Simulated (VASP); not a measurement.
**GaSb: single point with PBE+D3(BJ)**

System: GaSb, a slab with vacuum.

```
CELL_PARAMETERS angstrom
4.34917 0.00000 0.00000
-2.17458 3.76649 0.00000
0.00000 0.00000 18.91029
ATOMIC_POSITIONS crystal
Ga 0.33333 0.66667 0.27525
Ga 0.00000 0.88889 0.54258
Sb 0.66667 0.33333 0.23797
Sb 0.33333 0.55556 0.50529
```

This cell differs from its parent crystal: layers slid over each other.

- Program: VASP 6.6.1
- Task: single point
- Functional: PBE
- Dispersion: D3(BJ)
- Potentials or basis: VASP PAW PBE potentials, release 64 (Ga_d, Sb)
- Cutoff: 400 eV
- k mesh: 6 × 6 × 1
- Occupations: gaussian, width 0.05 eV
- Spin: no spin polarisation

- Largest force: 0.164 eV/Å
- Band gap on the k mesh: 0.29 eV
- Dispersion energy per atom: -0.176 eV

Forces on the atoms (eV/Å):
```
Ga   0.002 -0.006  0.150
Ga   0.004 -0.006 -0.008
Sb   0.007 -0.008  0.020
Sb  -0.013  0.019 -0.162
```

Levels at points of the mesh, in eV from the valence-band top:
| k point | band 15 | band 16 | band 17 | band 18 | band 19 | band 20 | band 21 | band 22 |
| --- | --- | --- | --- | --- | --- | --- | --- | --- |
| (0.00, 0.00, 0.00) | -0.64 | -0.64 | 0.00 | 0.00 | 0.29 | 0.92 | 2.19 | 3.52 |
| (0.50, 0.00, 0.00) | -1.98 | -1.34 | -1.28 | -0.59 | 0.66 | 1.31 | 1.66 | 2.32 |
| (0.00, 0.50, 0.00) | -1.98 | -1.34 | -1.30 | -0.56 | 0.67 | 1.28 | 1.66 | 2.31 |
| (0.50, 0.50, 0.00) | -1.98 | -1.34 | -1.26 | -0.62 | 0.63 | 1.34 | 1.66 | 2.34 |

It took 2.8 min on 1 thread of Intel(R) Xeon(R) Platinum 8488C (Sapphire Rapids), with other jobs on the host, peak memory 0.33 GiB.

Caveat: the cell differs from its parent crystal (layers slid over each other); semilocal functionals underestimate gaps, and a narrow one can read as zero; spin-orbit coupling is left out, which moves the levels of the heavy elements.
